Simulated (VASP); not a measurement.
# Sr3Hf (Pm-3m) in VASP: a series of runs

Sr3Hf is run at these levels: PBE; tasks: single point.

Program: VASP 6.6.1. These are calculated values, not measurements. Logs are shortened: lines on timing, memory, paths and dates and some standing lists are left out, and cuts for length are marked.

## 1. The cell of the first run

It takes space group Pm-3m (No. 221, cubic). The conventional cell has a = 4.957 Å, b = 4.957 Å, c = 4.957 Å, α = 90.00°, β = 90.00°, γ = 90.00°. Within 4.6 Å of Sr (site symmetry 4/mmm) lie 8 Sr at 3.51 Å and 4 Hf at 3.51 Å. Within 4.6 Å of Hf (site symmetry m-3m) lie 12 Sr at 3.51 Å.

## 2. Single point, PBE

Input file INCAR:

```
  ALGO = Normal
  EDIFF = 1E-6
  ENCUT = 500
  GGA = PE
  GGA_COMPAT = False
  ISIF = 2
  ISMEAR = -1
  LASPH = True
  LCHARG = True
  LELF = True
  LREAL = False
  LVHAR = True
  LWAVE = False
  NBANDS = 28
  NELM = 120
  PREC = Accurate
  SIGMA = 0.0125
```

Input file KPOINTS:

```
k-points
0
Gamma
  4 4 4
```

Input file POSCAR:

```
Sr3Hf
1.0
    4.9568200000      0.0000000000      0.0000000000
    0.0000000000      4.9568200000      0.0000000000
    0.0000000000      0.0000000000      4.9568200000
Sr Hf
3 1
Direct
    0.0000000000      0.5000000000      0.5000000000
    0.5000000000      0.0000000000      0.5000000000
    0.5000000000      0.5000000000      0.0000000000
    0.0000000000      0.0000000000      0.0000000000
```

Potentials or basis: VASP PAW PBE potentials, release 64 (Sr_sv, Hf_pv).

On the command line:

```
cat potpaw_PBE.64/Sr_sv/POTCAR potpaw_PBE.64/Hf_pv/POTCAR > POTCAR
mpirun -np 1 vasp_std > vasp.out
```

OUTCAR:

```text
EDIFF = 1E-6
   ENCUT = 500
   GGA = PE
   ISIF = 2
   ISMEAR = -1
   LASPH = True
   LREAL = False
   NELM = 120
   PREC = Accurate

 ion  position               nearest neighbor table
   1  0.000  0.500  0.500-   2 3.51   3 3.51   4 3.51   3 3.51   4 3.51   2 3.51   4 3.51   4 3.51
                             2 3.51   3 3.51   3 3.51   2 3.51
   2  0.500  0.000  0.500-   1 3.51   3 3.51   4 3.51   3 3.51   4 3.51   1 3.51   3 3.51   3 3.51
                             1 3.51   4 3.51   4 3.51   1 3.51
   3  0.500  0.500  0.000-   1 3.51   2 3.51   4 3.51   1 3.51   2 3.51   2 3.51   4 3.51   2 3.51
                             1 3.51   4 3.51   1 3.51   4 3.51
   4  0.000  0.000  0.000-   1 3.51   2 3.51   3 3.51   1 3.51   2 3.51   1 3.51   3 3.51   1 3.51
                             2 3.51   3 3.51   2 3.51   3 3.51

  LATTYP: Found a simple cubic cell.
 ALAT       =     4.9568200000

  Lattice vectors:

 A1 = (   4.9568200000,   0.0000000000,   0.0000000000)
 A2 = (   0.0000000000,   4.9568200000,   0.0000000000)
 A3 = (   0.0000000000,   0.0000000000,   4.9568200000)

Analysis of symmetry for initial positions (statically):
=====================================================================
 Subroutine PRICEL returns:
 Original cell was already a primitive cell.

 Routine SETGRP: Setting up the symmetry group for a
 simple cubic supercell.

 Subroutine GETGRP returns: Found 48 space group operations
 (whereof 48 operations were pure point group operations)
 out of a pool of 48 trial point group operations.

The static configuration has the point symmetry O_h .

Analysis of symmetry for dynamics (positions and initial velocities):
=====================================================================
 Subroutine PRICEL returns:
 Original cell was already a primitive cell.

 Routine SETGRP: Setting up the symmetry group for a
 simple cubic supercell.

 Subroutine GETGRP returns: Found 48 space group operations
 (whereof 48 operations were pure point group operations)
 out of a pool of 48 trial point group operations.

The dynamic configuration has the point symmetry O_h .

 Subroutine INISYM returns: Found 48 space group operations
 (whereof 48 operations are pure point group operations),
 and found     1 'primitive' translations

----------------------------------------------------------------------------------------

                                     Primitive cell

  volume of cell :     121.7894

  direct lattice vectors                    reciprocal lattice vectors
     4.956820000  0.000000000  0.000000000     0.201742246  0.000000000  0.000000000
     0.000000000  4.956820000  0.000000000     0.000000000  0.201742246  0.000000000
     0.000000000  0.000000000  4.956820000     0.000000000  0.000000000  0.201742246

  length of vectors
     4.956820000  4.956820000  4.956820000     0.201742246  0.201742246  0.201742246

  position of ions in fractional coordinates (direct lattice)
     0.000000000  0.500000000  0.500000000
     0.500000000  0.000000000  0.500000000
     0.500000000  0.500000000  0.000000000
     0.000000000  0.000000000  0.000000000

  ion indices of the primitive-cell ions
   primitive index   ion index
                 1           1
                 2           2
                 3           3
                 4           4

----------------------------------------------------------------------------------------

 KPOINTS: k-points

Automatic generation of k-mesh.
 Grid dimensions read from file:
 generate k-points for:    4    4    4

 Generating k-lattice:

  Cartesian coordinates                     Fractional coordinates (reciprocal lattice)
     0.050435562  0.000000000  0.000000000     0.250000000  0.000000000  0.000000000
     0.000000000  0.050435562  0.000000000     0.000000000  0.250000000  0.000000000
     0.000000000  0.000000000  0.050435562     0.000000000  0.000000000  0.250000000

  Length of vectors
     0.050435562  0.050435562  0.050435562

  Shift w.r.t. Gamma in fractional coordinates (k-lattice)
     0.000000000  0.000000000  0.000000000

 Subroutine IBZKPT returns following result:
 ===========================================

 Found     10 irreducible k-points:

 Following reciprocal coordinates:
            Coordinates               Weight
  0.000000  0.000000  0.000000      1.000000
  0.250000  0.000000  0.000000      6.000000
  0.500000  0.000000  0.000000      3.000000
  0.250000  0.250000  0.000000     12.000000
  0.500000  0.250000  0.000000     12.000000
  0.500000  0.500000  0.000000      3.000000
  0.250000  0.250000  0.250000      8.000000
  0.500000  0.250000  0.250000     12.000000
  0.500000  0.500000  0.250000      6.000000
  0.500000  0.500000  0.500000      1.000000
   k-points           NKPTS =     10   k-points in BZ     NKDIM =     10   number of bands    NBANDS=     28
   number of dos      NEDOS =    301   number of ions     NIONS =      4
   total plane-waves  NPLWV =  46656
   dimension x,y,z NGX =    36 NGY =   36 NGZ =   36
   dimension x,y,z NGXF=    72 NGYF=   72 NGZF=   72
   ions per type =               3   1
   NGX,Y,Z   is equivalent  to a cutoff of  12.07, 12.07, 12.07 a.u.
   NGXF,Y,Z  is equivalent  to a cutoff of  24.15, 24.15, 24.15 a.u.
 SYSTEM =  unknown system
   PREC   = accura    normal or accurate (medium, high low for compatibility)
   ISTART =      0    job   : 0-new  1-cont  2-samecut
   ICHARG =      2    charge: 1-file 2-atom 10-const
   ISPIN  =      1    spin polarized calculation?
   LNONCOLLINEAR =      F non collinear calculations
   LSORBIT =      F    spin-orbit coupling
   LASPH  =      T    aspherical Exc in radial PAW
   ENCUT  =  500.0 eV  36.75 Ry    6.06 a.u.   9.04  9.04  9.04*2*pi/ulx,y,z
   NELM   =    120;   NELMIN=  2; NELMDL= -5     # of ELM steps
   EDIFF  = 0.1E-05   stopping-criterion for ELM
   LREAL  =      F    real-space projection
   EDIFFG = 0.1E-04   stopping-criterion for IOM
   NSW    =      0    number of steps for IOM
   IBRION =     -1    ionic relax: 0-MD 1-quasi-New 2-CG
   NFREE  =      0    steps in history (QN), initial steepest desc. (CG)
   ISIF   =      2    stress and relaxation
   ISYM   =      2    0-nonsym 1-usesym 2-fastsym
   POTIM  = 0.5000    time-step for ionic-motion
   TEBEG  =    0.0;   TEEND  =   0.0 temperature during run
   PSTRESS=    0.0 pullay stress
   NELECT =      40.0000    total number of electrons
   NUPDOWN=      -1.0000    fix difference up-down
   EMIN   =  10.00;   EMAX   =-10.00  energy-range for DOS
   EFERMI =   0.00;   METHOD = LEGACY
   ISMEAR =    -1;   SIGMA  =   0.01  broadening in eV -4-tet -1-fermi 0-gaus
   EFERMI_NEDOS =   21; number of points for ismear=-14 and -15
   IALGO  =     38    algorithm
   IMIX   =      4    mixing-type and parameters
     AMIX     =   0.40;   BMIX     =  1.00
     AMIX_MAG =   1.60;   BMIX_MAG =  1.00
  volume/ion in A,a.u.               =      30.45       205.47
  Fermi-wavevector in a.u.,A,eV,Ry     =   1.129514  2.134472 17.358343  1.275802
  Thomas-Fermi vector in A             =   2.266208
   LORBIT       =      0    0 simple, 1 ext, 2 COOP (PROOUT), +10 PAW based schemes
   GGA     = PE    functional components
   LHFCALC =     F    Hartree Fock is set to
   AEXX    =    0.0000 exact exchange contribution
   IVDW    =     0    specifies the selected vdW correction
   LEPSILON=     F    determine dielectric tensor
   LRPA    =     F    only Hartree local field effects (RPA)
 non-spin polarized calculation
  energy-cutoff  :      500.00
  volume of cell :      121.79
 maximum number of plane-waves:      3136
   NGX = 19   NGY = 19   NGZ = 19

 number of electron      40.0000002 magnetization

 Free energy of the ion-electron system (eV)
  ---------------------------------------------------
  ext. energy  EPLUGINS =         0.00000000
  ---------------------------------------------------
  free energy    TOTEN  =       -11.19995084 eV

  energy without entropy =      -11.19145965  energy(sigma->0) =      -11.19570524

 E-fermi :   3.6430     XC(G=0):  -9.5233

 val. band max:        3.6199676164   @ k =   0.5000   0.2500   0.0000
 cond. band min:       3.6466756882   @ k =   0.2500   0.2500   0.2500
 fundamental gap:      0.0267080718
 Fermi energy:         3.6429553113

 k-point     1 :       0.0000    0.0000    0.0000
  band No.  band energies     occupation
      1     -31.6556      2.00000
      2     -31.4760      2.00000
      3     -31.4760      2.00000
      4     -27.4856      2.00000
      5     -27.4856      2.00000
      6     -27.4856      2.00000
[... 20 lines left out ...]
     27       6.5966      0.00000
     28       6.5966      0.00000

 k-point     2 :       0.2500    0.0000    0.0000
  band No.  band energies     occupation
      1     -31.6334      2.00000
      2     -31.4992      2.00000
      3     -31.4756      2.00000
      4     -27.4854      2.00000
      5     -27.4854      2.00000
      6     -27.4850      2.00000
[... 20 lines left out ...]
     27       6.6919      0.00000
     28       6.6919      0.00000

 k-point     3 :       0.5000    0.0000    0.0000
  band No.  band energies     occupation
      1     -31.5974      2.00000
      2     -31.5360      2.00000
      3     -31.4753      2.00000
      4     -27.4852      2.00000
      5     -27.4852      2.00000
      6     -27.4843      2.00000
[... 20 lines left out ...]
     27       6.7513      0.00000
     28       7.1493      0.00000

 k-point     4 :       0.2500    0.2500    0.0000
  band No.  band energies     occupation
      1     -31.6133      2.00000
      2     -31.5061      2.00000
      3     -31.4887      2.00000
      4     -27.4859      2.00000
      5     -27.4852      2.00000
      6     -27.4848      2.00000
[... 20 lines left out ...]
     27       6.4454      0.00000
     28       6.7796      0.00000

 k-point     5 :       0.5000    0.2500    0.0000
  band No.  band energies     occupation
      1     -31.5792      2.00000
      2     -31.5360      2.00000
      3     -31.4928      2.00000
      4     -27.4856      2.00000
      5     -27.4852      2.00000
      6     -27.4850      2.00000
[... 20 lines left out ...]
     27       5.9470      0.00000
     28       6.5663      0.00000

 k-point     6 :       0.5000    0.5000    0.0000
  band No.  band energies     occupation
      1     -31.5359      2.00000
      2     -31.5359      2.00000
      3     -31.5354      2.00000
      4     -27.4861      2.00000
      5     -27.4861      2.00000
      6     -27.4848      2.00000
[... 20 lines left out ...]
     27       5.2642      0.00000
     28       5.3250      0.00000

 k-point     7 :       0.2500    0.2500    0.2500
  band No.  band energies     occupation
      1     -31.5963      2.00000
      2     -31.5055      2.00000
      3     -31.5055      2.00000
      4     -27.4862      2.00000
      5     -27.4862      2.00000
      6     -27.4845      2.00000
[... 20 lines left out ...]
     27       6.5442      0.00000
     28       6.5442      0.00000

 k-point     8 :       0.5000    0.2500    0.2500
  band No.  band energies     occupation
      1     -31.5661      2.00000
      2     -31.5356      2.00000
      3     -31.5049      2.00000
      4     -27.4866      2.00000
      5     -27.4861      2.00000
      6     -27.4854      2.00000
[... 20 lines left out ...]
     27       6.3684      0.00000
     28       6.3945      0.00000

 k-point     9 :       0.5000    0.5000    0.2500
  band No.  band energies     occupation
      1     -31.5351      2.00000
      2     -31.5351      2.00000
      3     -31.5349      2.00000
      4     -27.4871      2.00000
      5     -27.4871      2.00000
      6     -27.4864      2.00000
[... 20 lines left out ...]
     27       5.7189      0.00000
     28       5.7581      0.00000

 k-point    10 :       0.5000    0.5000    0.5000
  band No.  band energies     occupation
      1     -31.5343      2.00000
      2     -31.5343      2.00000
      3     -31.5343      2.00000
      4     -27.4880      2.00000
      5     -27.4880      2.00000
      6     -27.4880      2.00000
[... 20 lines left out ...]
     27       5.7875      0.00000
     28       5.7875      0.00000

------------------------ aborting loop because EDIFF is reached ----------------------------------------

  FORCE on cell =-STRESS in cart. coord.  units (eV):
  Direction    XX          YY          ZZ          XY          YZ          ZX
  --------------------------------------------------------------------------------------
  -------------------------------------------------------------------------------------
  Total        7.0586409      7.0586409      7.0586409     -0.0000000     -0.0000000      0.0000000
  in kB       92.8586203     92.8586203     92.8586203     -0.0000000     -0.0000000      0.0000000
  external PRESSURE =      92.8586203 kB  Pullay stress =       0.0000000 kB

 VOLUME and BASIS-vectors are now :
 -----------------------------------------------------------------------------
  energy-cutoff  :      500.00
  volume of cell :      121.79
      direct lattice vectors                 reciprocal lattice vectors
     4.956820000  0.000000000  0.000000000     0.201742246  0.000000000  0.000000000
     0.000000000  4.956820000  0.000000000     0.000000000  0.201742246  0.000000000
     0.000000000  0.000000000  4.956820000     0.000000000  0.000000000  0.201742246

 POSITION                                       TOTAL-FORCE (eV/Angst)
 -----------------------------------------------------------------------------------
      0.00000      2.47841      2.47841         0.000000      0.000000      0.000000
      2.47841      0.00000      2.47841         0.000000      0.000000      0.000000
      2.47841      2.47841      0.00000         0.000000      0.000000      0.000000
      0.00000      0.00000      0.00000         0.000000      0.000000      0.000000
 -----------------------------------------------------------------------------------
    total drift:                                0.000000      0.000000      0.000000

  FREE ENERGIE OF THE ION-ELECTRON SYSTEM (eV)
  ---------------------------------------------------
  free  energy   TOTEN  =       -11.1999508395 eV

  energy  without entropy=      -11.1914596496  energy(sigma->0) =      -11.19570524
```

It took 43 s on 1 thread of Intel Xeon (Emerald Rapids), shared host; peak memory 0.21 GiB.

Results:

| Property | Result |
| --- | --- |
| Free energy | -11.2000 eV |
| Pressure | 9.3 GPa |
| Band gap on the k mesh | zero (bands 20 and 21 overlap by 1.88 eV) |

Caveat: the cell stands under pressure; spin-orbit coupling is left out, which moves the levels of the heavy elements.

## 3. Single point, PBE, collinear spin

Input file INCAR:

```
SYSTEM = Sr3Hf
  PREC = Accurate
  ENCUT = 500
  EDIFF = 1E-6
  ISMEAR = -1
  SIGMA = 0.0125
  LREAL = .False.
  LASPH = .True.
  NELM = 200
  ALGO = Normal
  ISIF = 2
  LWAVE = .False.
  LCHARG = .False.
  ISPIN = 2
  MAGMOM = 1 3 2 1
  LORBIT = 11
  LMAXMIX = 4
  GGA = PE
  NBANDS = 32
  GGA_COMPAT = .False.
```

Input file KPOINTS:

```
Automatic mesh
0
Gamma
  4 4 4
  0.5 0.5 0.5
```

POSCAR is that of step 2.

Potentials or basis: VASP PAW PBE potentials, release 64 (Sr_sv, Hf_pv).

On the command line:

```
cat potpaw_PBE.64/Sr_sv/POTCAR potpaw_PBE.64/Hf_pv/POTCAR > POTCAR
mpirun -np 1 vasp_std > vasp.out
```

Run time: 1.7 min. Hardware: 1 thread of Intel Xeon (Emerald Rapids), shared host; peak memory 0.25 GiB.

It converged, with:

```
Free energy                                           : -11.3049 eV
Pressure                                              : 9.2 GPa
Net moment                                            : 1.25 μB per cell
Site moments                                          : Sr +0.05; Hf +0.54 μB
Valence electrons inside the program's atomic spheres : Sr 8.13; Hf 8.08
```

Levels at points of the mesh, in eV from the Fermi level:
Spin up:
```tsv
k point	band 16	band 17	band 18	band 19	band 20	band 21	band 22	band 23	band 24	band 25
(0.12, 0.12, 0.12)	-4.49	-1.44	-1.44	-1.39	-0.58	-0.58	-0.56	1.62	2.20	2.20
```
Spin down:
```tsv
k point	band 17	band 18	band 19	band 20	band 21	band 22
(0.12, 0.12, 0.12)	-1.39	-1.20	-1.20	-0.20	-0.20	-0.19
```

Caveat: the cell stands under pressure; spin-orbit coupling is left out, which moves the levels of the heavy elements.

The gap in the log of VASP goes by the Fermi energy; the results here count the filled bands.